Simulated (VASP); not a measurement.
Here is a VASP 6.6.1 calculation.

Contents of INCAR:

```
  PREC = Accurate
  ENCUT = 420
  EDIFF = 1E-6
  ISMEAR = 0
  SIGMA = 0.1
  LREAL = False
  LASPH = True
  NELM = 120
  ALGO = Normal
  ISIF = 2
  LWAVE = False
  LCHARG = False
  LDIPOL = True
  IDIPOL = 3
  DIPOL = 0.5 0.5 0.501
  GGA = PE
  NBANDS = 51
  GGA_COMPAT = False
  NELMDL = -8
```

The input KPOINTS:

```
regular mesh
0
Gamma
  7 7 1
```

File POSCAR:

```
BaB4Rh4
1.0
    3.9150000000      0.0000000000      0.0000000000
    0.0000000000      3.9150000000      0.0000000000
    0.0000000000      0.0000000000     25.1774999829
B Rh Ba
4 4 1
Direct
    0.5000000000      0.5000000000      0.3574620199
    0.0000000000      0.0000000000      0.4191242199
    0.0000000000      0.0000000000      0.5853674363
    0.5000000000      0.5000000000      0.6415358426
    0.5000000000      0.0000000000      0.3882931199
    0.0000000000      0.5000000000      0.3882931199
    0.0000000000      0.5000000000      0.6152361255
    0.5000000000      0.0000000000      0.6152361255
    0.5000000000      0.5000000000      0.5019388870
```

Potentials or basis: VASP PAW PBE potentials, release 64 (B, Rh_pv, Ba_sv).

Command:

```console
$ cat potpaw_PBE.64/B/POTCAR potpaw_PBE.64/Rh_pv/POTCAR potpaw_PBE.64/Ba_sv/POTCAR > POTCAR
$ mpirun -np 1 vasp_std > vasp.out
```

**Question.** Predict the largest force.

**Answer.** 1.063 eV/Å.

**Question.** What does it give for the band gap on the k mesh?

**Answer.** Zero (bands 41 and 42 overlap by 0.79 eV).

Forces in eV/Å, atoms in the order of the input:
```
B    0.000  0.000  1.063
B    0.000  0.000 -0.196
B    0.000  0.000 -0.008
B    0.000  0.000  0.019
Rh   0.000  0.000 -0.473
Rh   0.000  0.000 -0.473
Rh   0.000  0.000  0.030
Rh   0.000  0.000  0.030
Ba   0.000  0.000  0.007
```

Caveat: spin-orbit coupling is left out, which moves the levels of the heavy elements.

Timing: the PBE single point behind this (9 atoms in its input) took 5.9 min on one MPI rank of Intel Xeon 8481C. The host was shared with other jobs, which can slow a run.
